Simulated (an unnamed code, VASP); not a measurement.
## Two plane-wave programs on BH2

```xyz
3
Lattice="15.0000 0.0000 0.0000 0.0000 15.5000 0.0000 0.0000 0.0000 16.0000" Properties=species:S:1:pos:R:3 pbc="T T T"
B     7.4931    7.7420    7.6612
H     8.5861    7.7717    8.1468
H     6.4208    7.7363    8.1920
```

Alike in both runs: functional PBE; dispersion D3(BJ); k mesh 1 × 1 × 1; occupations gaussian, width 0.005 eV; collinear spin.

The unnamed code relaxed the structure, and its values are those at the end. VASP's run is a single point on that final structure, the one shown.

|  | VASP | unnamed code |
| --- | --- | --- |
| version | VASP 6.6.1 | unnamed code |
| potentials or method | VASP PAW PBE potentials, release 64 (B, H) | scalar-relativistic, plane waves, PAW |
| plane-wave cutoff (eV) | 420 | 420 |
| valence electrons in the cell | 5 | 5 |

The unnamed code gave:

```
gap on the k mesh at the Fermi level (eV)                     : 1.45
rms of the force components (eV/Å)                            : 0.001
net moment per atom (μB)                                      : 0.33
size of the moment on the site where the two differ most (μB) : 0.11
```

Which values does VASP return?

gap on the k mesh at the Fermi level (eV): 1.47; rms of the force components (eV/Å): 0.006; net moment per atom (μB): 0.33; size of the moment on the site where the two differ most (μB): 0.41.

Site moments also hang on the region over which each program counts them.
